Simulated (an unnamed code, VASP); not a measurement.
CdF2 in VASP and in the unnamed code

INCAR

```
PREC     = Accurate       # precision mode
ENCUT    = 600            # plane-wave cutoff, eV
EDIFF    = 1E-6           # SCF threshold, eV
ISMEAR   = 0              # smearing method
SIGMA    = 0.01           # smearing width, eV
LREAL    = False          # projectors in reciprocal space
LASPH    = True           # aspherical terms in the spheres
NELM     = 120            # most SCF steps
ALGO     = Normal         # electronic algorithm
ISIF     = 2              # what is computed and relaxed
LWAVE    = False          # write WAVECAR
LCHARG   = False          # write CHGCAR
NBANDS   = 20             # bands
GGA_COMPAT= False
```

The input KPOINTS:

```
Automatic mesh
0
Gamma
  5 5 5
```

POSCAR

```
CdF2
1.0
    0.0000000000      2.6940000000      2.6940000000
    2.6940000000      0.0000000000      2.6940000000
    2.6940000000      2.6940000000      0.0000000000
Cd F
1 2
Direct
   -0.0092798812     -0.0092798812      0.0092798812
    0.2500000000      0.2500000000      0.2500000000
    0.7500000000      0.7500000000      0.7500000000
```

Input for the unnamed code:

```yaml
crystal:
  lattice:
    - [0.0, 2.694, 2.694]
    - [2.694, 0.0, 2.694]
    - [2.694, 2.694, 0.0]
  atoms:
    - { symbol: Cd, position: [-0.009279881217520417, -0.009279881217520417, 0.009279881217520417] }
    - { symbol: F, position: [0.25, 0.25, 0.25] }
    - { symbol: F, position: [0.7500000000000001, 0.7500000000000001, 0.7500000000000001] }
kpoints:
  mp_grid:
    grid: [5, 5, 5]
hamiltonian:
  xc: lda
scf:
  occupations:
    method: fixed
output:
  forces: true
```

Alike in both runs: task single point; functional LDA; k mesh 5 × 5 × 5; no spin polarisation.

|  | VASP | unnamed code |
| --- | --- | --- |
| version | VASP 6.6.1 | unnamed code |
| potentials or method | VASP PAW LDA potentials, release 64 (Cd, F), cutoff 600 eV | plane waves, PAW |
| occupations | gaussian, width 0.01 eV | fixed |
| valence electrons in the cell | 26 | 34 |

|  | VASP | unnamed code | unnamed code less VASP |
| --- | --- | --- | --- |
| rms of the force components (eV/Å) | 0.100 | 0.087 | -0.0128 |

LDA's correlation is that of Perdew and Zunger in VASP and of Perdew and Wang (1992) in the unnamed code. Atom by atom the forces differ by 0.013 eV/Å (rms over components). VASP's potentials hold 26 valence electrons a cell and the unnamed code's 34, so a difference there can come from the potentials and not from the codes.
